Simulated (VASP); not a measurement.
# CoO (Pm-3m) in VASP: a series of runs

Runs on CoO. Level: r2SCAN+U. Tasks: single point.

Program: VASP 6.6.1. These are calculated values, not measurements. Logs are shortened: lines on timing, memory, paths and dates and some standing lists are left out, and cuts for length are marked.

## Step 1: The cell of the first run

The structure is cubic, space group Pm-3m (No. 221). The conventional cell has a = 2.502 Å, b = 2.502 Å, c = 2.502 Å, α = 90.00°, β = 90.00°, γ = 90.00°. Within 2.9 Å of Co (site symmetry m-3m) lie 8 O at 2.17 Å and 6 Co at 2.50 Å. Within 2.9 Å of O (site symmetry m-3m) lie 8 Co at 2.17 Å and 6 O at 2.50 Å.

## Step 2: Single point, r2SCAN+U

File POSCAR:

```
CoO
1.0
    2.5024186096      0.0000000000      0.0000000000
    0.0000000000      2.5024186096      0.0000000000
    0.0000000000      0.0000000000      2.5024186096
Co O
1 1
Direct
    0.0000000000      0.0000000000      0.0000000000
    0.5000000000      0.5000000000      0.5000000000
```

File INCAR.step1:

```
SYSTEM = CoO
PREC     = Accurate       ! precision mode
ENCUT    = 660            ! plane-wave cutoff, eV
ISMEAR   = 0              ! smearing method
SIGMA    = 0.02           ! smearing width, eV
LREAL    = .False.        ! projectors in reciprocal space
LASPH    = .True.         ! aspherical terms in the spheres
NELM     = 200            ! most SCF steps
LMAXMIX  = 4              ! l up to which the mixer works
LDAU     = .True.         ! DFT+U
LDAUTYPE = 2            
LDAUL    = 2 -1           ! shell
LDAUU    = 3.32 0         ! U, eV
LDAUJ    = 0 0          
NBANDS   = 18             ! bands
GGA      = PE             ! functional
ALGO     = Normal         ! electronic algorithm
EDIFF    = 1E-5           ! SCF threshold, eV
LWAVE    = .True.         ! write WAVECAR
LCHARG   = .False.        ! write CHGCAR
GGA_COMPAT= .False.
```

File INCAR.step2:

```
SYSTEM = CoO
PREC     = Accurate       ! precision mode
ENCUT    = 660            ! plane-wave cutoff, eV
EDIFF    = 1E-6           ! SCF threshold, eV
ISMEAR   = 0              ! smearing method
SIGMA    = 0.02           ! smearing width, eV
LREAL    = .False.        ! projectors in reciprocal space
LASPH    = .True.         ! aspherical terms in the spheres
NELM     = 200            ! most SCF steps
ALGO     = Normal         ! electronic algorithm
ISIF     = 2              ! what is computed and relaxed
LWAVE    = .False.        ! write WAVECAR
LCHARG   = .False.        ! write CHGCAR
LMAXMIX  = 4              ! l up to which the mixer works
LDAU     = .True.         ! DFT+U
LDAUTYPE = 2            
LDAUL    = 2 -1           ! shell
LDAUU    = 3.32 0         ! U, eV
LDAUJ    = 0 0          
LDAUPRINT= 1            
METAGGA  = R2SCAN         ! meta-GGA
LMIXTAU  = .True.       
NBANDS   = 18             ! bands
ISTART   = 1            
GGA_COMPAT= .False.
```

File KPOINTS:

```
regular mesh
0
Gamma
  10 10 10
  0 0 0
```

Potentials or basis: VASP PAW PBE potentials, release 64 (Co_sv, O).

Started as:

```sh
$ cat potpaw_PBE.64/Co_sv/POTCAR potpaw_PBE.64/O/POTCAR > POTCAR
$ cp INCAR.step1 INCAR
$ mpirun -np 1 vasp_std > vasp.out
$ cp INCAR.step2 INCAR
$ mpirun -np 1 vasp_std > vasp.out
```

OUTCAR:

```text
SYSTEM = CoO
   PREC = Accurate
   ENCUT = 660
   EDIFF = 1E-6
   ISMEAR = 0
   LREAL = .False.
   LASPH = .True.
   NELM = 200
   ISIF = 2
   METAGGA = R2SCAN
   ISTART = 1

 ion  position               nearest neighbor table
   1  0.000  0.000  0.000-   2 2.17   2 2.17   2 2.17   2 2.17   2 2.17   2 2.17   2 2.17   2 2.17

   2  0.500  0.500  0.500-   1 2.17   1 2.17   1 2.17   1 2.17   1 2.17   1 2.17   1 2.17   1 2.17

  LATTYP: Found a simple cubic cell.
 ALAT       =     2.5024186096

  Lattice vectors:

 A1 = (   2.5024186096,   0.0000000000,   0.0000000000)
 A2 = (   0.0000000000,   2.5024186096,   0.0000000000)
 A3 = (   0.0000000000,   0.0000000000,   2.5024186096)

Analysis of symmetry for initial positions (statically):
=====================================================================
 Subroutine PRICEL returns:
 Original cell was already a primitive cell.

 Routine SETGRP: Setting up the symmetry group for a
 simple cubic supercell.

 Subroutine GETGRP returns: Found 48 space group operations
 (whereof 48 operations were pure point group operations)
 out of a pool of 48 trial point group operations.

The static configuration has the point symmetry O_h .

Analysis of symmetry for dynamics (positions and initial velocities):
=====================================================================
 Subroutine PRICEL returns:
 Original cell was already a primitive cell.

 Routine SETGRP: Setting up the symmetry group for a
 simple cubic supercell.

 Subroutine GETGRP returns: Found 48 space group operations
 (whereof 48 operations were pure point group operations)
 out of a pool of 48 trial point group operations.

The dynamic configuration has the point symmetry O_h .

 Subroutine INISYM returns: Found 48 space group operations
 (whereof 48 operations are pure point group operations),
 and found     1 'primitive' translations

----------------------------------------------------------------------------------------

                                     Primitive cell

  volume of cell :      15.6704

  direct lattice vectors                    reciprocal lattice vectors
     2.502418610  0.000000000  0.000000000     0.399613396  0.000000000  0.000000000
     0.000000000  2.502418610  0.000000000     0.000000000  0.399613396  0.000000000
     0.000000000  0.000000000  2.502418610     0.000000000  0.000000000  0.399613396

  length of vectors
     2.502418610  2.502418610  2.502418610     0.399613396  0.399613396  0.399613396

  position of ions in fractional coordinates (direct lattice)
     0.000000000  0.000000000  0.000000000
     0.500000000  0.500000000  0.500000000

  ion indices of the primitive-cell ions
   primitive index   ion index
                 1           1
                 2           2

----------------------------------------------------------------------------------------

 KPOINTS: regular mesh

Automatic generation of k-mesh.
 Grid dimensions read from file:
 generate k-points for:   10   10   10

 Generating k-lattice:

  Cartesian coordinates                     Fractional coordinates (reciprocal lattice)
     0.039961340  0.000000000  0.000000000     0.100000000  0.000000000  0.000000000
     0.000000000  0.039961340  0.000000000     0.000000000  0.100000000  0.000000000
     0.000000000  0.000000000  0.039961340     0.000000000  0.000000000  0.100000000

  Length of vectors
     0.039961340  0.039961340  0.039961340

  Shift w.r.t. Gamma in fractional coordinates (k-lattice)
     0.000000000  0.000000000  0.000000000

 Subroutine IBZKPT returns following result:
 ===========================================

 Found     56 irreducible k-points:

 Following reciprocal coordinates:
            Coordinates               Weight
  0.000000  0.000000  0.000000      1.000000
  0.100000  0.000000  0.000000      6.000000
  0.200000  0.000000  0.000000      6.000000
  0.300000  0.000000  0.000000      6.000000
  0.400000  0.000000  0.000000      6.000000
  0.500000  0.000000  0.000000      3.000000
[... 16 lines left out ...]
  0.200000  0.100000  0.100000     24.000000
  0.300000  0.100000  0.100000     24.000000
 [... further k-points ...]
   k-points           NKPTS =     56   k-points in BZ     NKDIM =     56   number of bands    NBANDS=     18
   number of dos      NEDOS =    301   number of ions     NIONS =      2
   total plane-waves  NPLWV =  13824
   dimension x,y,z NGX =    24 NGY =   24 NGZ =   24
   dimension x,y,z NGXF=    48 NGYF=   48 NGZF=   48
   ions per type =               1   1
   NGX,Y,Z   is equivalent  to a cutoff of  15.94, 15.94, 15.94 a.u.
   NGXF,Y,Z  is equivalent  to a cutoff of  31.89, 31.89, 31.89 a.u.
 SYSTEM =  CoO
   PREC   = accura    normal or accurate (medium, high low for compatibility)
   ISTART =      1    job   : 0-new  1-cont  2-samecut
   ICHARG =      0    charge: 1-file 2-atom 10-const
   ISPIN  =      1    spin polarized calculation?
   LNONCOLLINEAR =      F non collinear calculations
   LSORBIT =      F    spin-orbit coupling
   LASPH  =      T    aspherical Exc in radial PAW
   ENCUT  =  660.0 eV  48.51 Ry    6.96 a.u.   5.24  5.24  5.24*2*pi/ulx,y,z
   NELM   =    200;   NELMIN=  2; NELMDL=  0     # of ELM steps
   EDIFF  = 0.1E-05   stopping-criterion for ELM
   LREAL  =      F    real-space projection
   EDIFFG = 0.1E-04   stopping-criterion for IOM
   NSW    =      0    number of steps for IOM
   IBRION =     -1    ionic relax: 0-MD 1-quasi-New 2-CG
   NFREE  =      0    steps in history (QN), initial steepest desc. (CG)
   ISIF   =      2    stress and relaxation
   ISYM   =      2    0-nonsym 1-usesym 2-fastsym
   POTIM  = 0.5000    time-step for ionic-motion
   TEBEG  =    0.0;   TEEND  =   0.0 temperature during run
   PSTRESS=    0.0 pullay stress
   NELECT =      23.0000    total number of electrons
   NUPDOWN=      -1.0000    fix difference up-down
   EMIN   =  10.00;   EMAX   =-10.00  energy-range for DOS
   EFERMI =   0.00;   METHOD = LEGACY
   ISMEAR =     0;   SIGMA  =   0.02  broadening in eV -4-tet -1-fermi 0-gaus
   EFERMI_NEDOS =   21; number of points for ismear=-14 and -15
   IALGO  =     38    algorithm
   IMIX   =      4    mixing-type and parameters
     AMIX     =   0.40;   BMIX     =  1.00
     AMIX_MAG =   1.60;   BMIX_MAG =  1.00
  volume/ion in A,a.u.               =       7.84        52.87
  Fermi-wavevector in a.u.,A,eV,Ry     =   1.860476  3.515790 47.094827  3.461372
  Thomas-Fermi vector in A             =   2.908479
   LORBIT       =      0    0 simple, 1 ext, 2 COOP (PROOUT), +10 PAW based schemes
 LDA+U is selected, type is set to LDAUTYPE =  2
   angular momentum for each species LDAUL =     2   -1
   U (eV)           for each species LDAUU =   3.3  0.0
   J (eV)           for each species LDAUJ =   0.0  0.0
   METAGGA = R2SCAN    functional components
   LHFCALC =     F    Hartree Fock is set to
   AEXX    =    0.0000 exact exchange contribution
   IVDW    =     0    specifies the selected vdW correction
   LEPSILON=     F    determine dielectric tensor
   LRPA    =     F    only Hartree local field effects (RPA)
 non-spin polarized calculation
 Gauss-broadening in eV      SIGMA  =   0.02
  energy-cutoff  :      660.00
  volume of cell :       15.67
 maximum number of plane-waves:       624
 NGX is ok and might be reduce to    24
   NGX = 11   NGY = 11   NGZ = 11

atom =   1  type =  1  l = 2

 onsite density matrix

spin component  1

  0.5699  0.0000 -0.0000 -0.0000  0.0000
  0.0000  0.5699 -0.0000  0.0000  0.0000
 -0.0000 -0.0000  0.8909 -0.0000 -0.0000
 -0.0000  0.0000 -0.0000  0.5699  0.0000
  0.0000  0.0000 -0.0000  0.0000  0.8909

spin component  2

  0.5699  0.0000 -0.0000 -0.0000  0.0000
  0.0000  0.5699 -0.0000  0.0000  0.0000
 -0.0000 -0.0000  0.8909 -0.0000 -0.0000
 -0.0000  0.0000 -0.0000  0.5699  0.0000
  0.0000  0.0000 -0.0000  0.0000  0.8909

 occupancies and eigenvectors

  o =  0.5699  v =  1.0000  0.0000  0.0000  0.0000  0.0000  0.0000  0.0000  0.0000  0.0000  0.0000      0.0000  0.0000  0.0000  0.0000  0.0000  0.0000  0.0000  0.0000  0.0000  0.0000
  o =  0.5699  v =  0.0000  0.0000  0.0000  0.0000  0.0000  1.0000  0.0000  0.0000  0.0000  0.0000      0.0000  0.0000  0.0000  0.0000  0.0000  0.0000  0.0000  0.0000  0.0000  0.0000
  o =  0.5699  v =  0.0000 -0.5909  0.0000  0.8067 -0.0000  0.0000  0.0000  0.0000  0.0000  0.0000      0.0000  0.0000  0.0000  0.0000  0.0000  0.0000  0.0000  0.0000  0.0000  0.0000
  o =  0.5699  v =  0.0000  0.0000  0.0000  0.0000  0.0000  0.0000 -0.5909  0.0000  0.8067 -0.0000      0.0000  0.0000  0.0000  0.0000  0.0000  0.0000  0.0000  0.0000  0.0000  0.0000
  o =  0.5699  v =  0.0000 -0.8067  0.0000 -0.5909 -0.0000  0.0000  0.0000  0.0000  0.0000  0.0000      0.0000  0.0000  0.0000  0.0000  0.0000  0.0000  0.0000  0.0000  0.0000  0.0000
  o =  0.5699  v =  0.0000  0.0000  0.0000  0.0000  0.0000  0.0000 -0.8067  0.0000 -0.5909 -0.0000      0.0000  0.0000  0.0000  0.0000  0.0000  0.0000  0.0000  0.0000  0.0000  0.0000
  o =  0.8909  v =  0.0000  0.0000  0.0000  0.0000  0.0000  0.0000 -0.0000  0.0049  0.0000  1.0000      0.0000  0.0000  0.0000  0.0000  0.0000  0.0000  0.0000  0.0000  0.0000  0.0000
  o =  0.8909  v =  0.0000 -0.0000  0.0049  0.0000  1.0000  0.0000  0.0000  0.0000  0.0000  0.0000      0.0000  0.0000  0.0000  0.0000  0.0000  0.0000  0.0000  0.0000  0.0000  0.0000
  o =  0.8909  v =  0.0000  0.0000  0.0000  0.0000  0.0000  0.0000  0.0000  1.0000 -0.0000 -0.0049      0.0000  0.0000  0.0000  0.0000  0.0000  0.0000  0.0000  0.0000  0.0000  0.0000
  o =  0.8909  v =  0.0000  0.0000  1.0000 -0.0000 -0.0049  0.0000  0.0000  0.0000  0.0000  0.0000      0.0000  0.0000  0.0000  0.0000  0.0000  0.0000  0.0000  0.0000  0.0000  0.0000

 number of electron      22.9999987 magnetization

 Free energy of the ion-electron system (eV)
  ---------------------------------------------------
  ext. energy  EPLUGINS =         0.00000000
  ---------------------------------------------------
  free energy    TOTEN  =       -15.76561109 eV

  energy without entropy =      -15.76481878  energy(sigma->0) =      -15.76521493

 E-fermi :  11.5784     XC(G=0): -14.9649

 val. band max:       11.5673173217   @ k =   0.4000   0.0000   0.0000
 cond. band min:      11.5788014976   @ k =   0.5000   0.0000   0.0000
 fundamental gap:      0.0114841759
 Fermi energy:        11.5784128607

 k-point     1 :       0.0000    0.0000    0.0000
  band No.  band energies     occupation
      1     -86.3557      2.00000
      2     -48.2225      2.00000
      3     -48.2225      2.00000
      4     -48.2225      2.00000
      5     -11.3318      2.00000
      6       7.2485      2.00000
[... 10 lines left out ...]
     17      35.4659      0.00000
     18      35.4659      0.00000

 k-point     2 :       0.1000    0.0000    0.0000
  band No.  band energies     occupation
      1     -86.3540      2.00000
      2     -48.2391      2.00000
      3     -48.2209      2.00000
      4     -48.2209      2.00000
      5     -11.2101      2.00000
      6       6.4195      2.00000
[... 10 lines left out ...]
     17      35.1705      0.00000
     18      35.1705      0.00000
[... 442 lines left out ...]
 k-point    24 :       0.3000    0.1000    0.1000
  band No.  band energies     occupation
      1     -86.3407      2.00000
      2     -48.3343      2.00000
      3     -48.2278      2.00000
      4     -48.2267      2.00000
      5     -10.2312      2.00000
      6       3.4592      2.00000
[... 10 lines left out ...]
     17      32.3756      0.00000
     18      32.6036      0.00000

 [... further k-points ...]
[... 5 lines left out ...]
  --------------------------------------------------------------------------------------
  -------------------------------------------------------------------------------------
  Total        0.6783587      0.6783587      0.6783587      0.0000000      0.0000000      0.0000000
  in kB       69.3569630     69.3569630     69.3569630      0.0000000      0.0000000      0.0000000
  external PRESSURE =      69.3569630 kB  Pullay stress =       0.0000000 kB

 VOLUME and BASIS-vectors are now :
 -----------------------------------------------------------------------------
  energy-cutoff  :      660.00
  volume of cell :       15.67
      direct lattice vectors                 reciprocal lattice vectors
     2.502418610  0.000000000  0.000000000     0.399613396  0.000000000  0.000000000
     0.000000000  2.502418610  0.000000000     0.000000000  0.399613396  0.000000000
     0.000000000  0.000000000  2.502418610     0.000000000  0.000000000  0.399613396

 POSITION                                       TOTAL-FORCE (eV/Angst)
 -----------------------------------------------------------------------------------
      0.00000      0.00000      0.00000         0.000000      0.000000      0.000000
      1.25121      1.25121      1.25121         0.000000      0.000000      0.000000
 -----------------------------------------------------------------------------------
    total drift:                                0.000000      0.000000     -0.000000

  FREE ENERGIE OF THE ION-ELECTRON SYSTEM (eV)
  ---------------------------------------------------
  free  energy   TOTEN  =       -15.7656110872 eV

  energy  without entropy=      -15.7648187817  energy(sigma->0) =      -15.76521493
```

It took 31 s on 1 thread of Intel Xeon 6975P-C (Granite Rapids), shared host; peak memory 0.15 GiB.

What came out:

```
Free energy : -15.7656 eV
Pressure    : 6.9 GPa
```

Levels at points of the mesh, in eV from the Fermi level:
```
           k point  band 7  band 8  band 9  band 10  band 11  band 12  band 13  band 14  band 15  band 16
(0.00, 0.00, 0.00)   -4.33   -3.66   -3.66    -3.66    -0.12    -0.12    -0.12     2.70    17.26    17.26
(0.50, 0.00, 0.00)   -4.61   -4.61   -3.87    -0.95     0.00     1.23     1.23     8.26    10.58    17.62
(0.50, 0.50, 0.00)   -7.55   -3.68   -2.63    -1.04    -0.97    -0.97    -0.75     7.83    13.73    13.73
(0.50, 0.50, 0.50)   -8.23   -8.23   -0.70    -0.70     1.62     1.62     1.62     8.34     8.34     8.34
```

Eigenvalues of the final occupation matrices:
| site | spin | trace | eigenvalues |
| --- | --- | --- | --- |
| site 1 d | 1 | 3.49 | 0.57 0.57 0.57 0.89 0.89 |
| site 1 d | 2 | 3.49 | 0.57 0.57 0.57 0.89 0.89 |

Caveat: the PAW data sets were made with another functional, which shifts forces and pressure a little; an odd number of electrons without spin polarisation forces a metal; a magnetic or distorted state may lie lower; the run has no spin polarisation; U without spin polarisation on a metal has little footing. Spin polarisation is off, so any magnetic state and its effect on volume and gap are missing.

## Step 3: Single point, r2SCAN+U

This run uses another cell than the first one, of 8.15 Å³/atom, 1.040 times its volume.

File POSCAR:

```
CoO
1.0
    2.5353006867      0.0000000000      0.0000000000
    0.0000000000      2.5353006867      0.0000000000
    0.0000000000      0.0000000000      2.5353006867
Co O
1 1
Direct
    0.0000000000      0.0000000000      0.0000000000
    0.5000000000      0.5000000000      0.5000000000
```

File INCAR.step1:

```
  PREC = Accurate
  ENCUT = 660
  ISMEAR = 0
  SIGMA = 0.02
  LREAL = False
  LASPH = True
  NELM = 200
  LMAXMIX = 4
  LDAU = True
  LDAUTYPE = 2
  LDAUL = 2 -1
  LDAUU = 3.32 0
  LDAUJ = 0 0
  NBANDS = 18
  GGA = PE
  ALGO = Normal
  EDIFF = 1E-5
  LWAVE = True
  LCHARG = False
  GGA_COMPAT = False
```

File INCAR.step2:

```
  PREC = Accurate
  ENCUT = 660
  EDIFF = 1E-6
  ISMEAR = 0
  SIGMA = 0.02
  LREAL = False
  LASPH = True
  NELM = 200
  ALGO = Normal
  ISIF = 2
  LWAVE = False
  LCHARG = False
  LMAXMIX = 4
  LDAU = True
  LDAUTYPE = 2
  LDAUL = 2 -1
  LDAUU = 3.32 0
  LDAUJ = 0 0
  LDAUPRINT = 1
  METAGGA = R2SCAN
  LMIXTAU = True
  NBANDS = 18
  ISTART = 1
  GGA_COMPAT = False
```

File KPOINTS:

```
Automatic mesh
0
Gamma
  10 10 10
```

Potentials or basis: VASP PAW PBE potentials, release 64 (Co_sv, O).

Started as:

```sh
$ cat potpaw_PBE.64/Co_sv/POTCAR potpaw_PBE.64/O/POTCAR > POTCAR
$ cp INCAR.step1 INCAR
$ mpirun -np 1 vasp_std > vasp.out
$ cp INCAR.step2 INCAR
$ mpirun -np 1 vasp_std > vasp.out
```

Run time: 29 s. Hardware: 1 thread of Intel Xeon 6975P-C (Granite Rapids), shared host; peak memory 0.16 GiB.

Results (log left out):

* Free energy: -15.7791 eV
* Pressure: -3.4 GPa

Levels at points of the mesh, in eV from the Fermi level:
```csv
k point,band 9,band 10,band 11,band 12,band 13,band 14
"(0.00, 0.00, 0.00)",-3.49,-3.49,-0.10,-0.10,-0.10,2.36
"(0.50, 0.00, 0.00)",-3.72,-0.98,0.01,1.17,1.17,7.94
"(0.50, 0.50, 0.00)",-2.50,-1.01,-0.89,-0.89,-0.80,7.55
"(0.50, 0.50, 0.50)",-0.75,-0.75,1.54,1.54,1.54,8.22
```

Eigenvalues of the final occupation matrices:
```csv
site,spin,trace,eigenvalues
site 1 d,1,3.48,0.57 0.57 0.57 0.89 0.89
site 1 d,2,3.48,0.57 0.57 0.57 0.89 0.89
```

Caveat: the PAW data sets were made with another functional, which shifts forces and pressure a little; an odd number of electrons without spin polarisation forces a metal; a magnetic or distorted state may lie lower; the run has no spin polarisation; U without spin polarisation on a metal has little footing. Spin polarisation is off, so any magnetic state and its effect on volume and gap are missing.

(Part 1 of 2 ends here.)
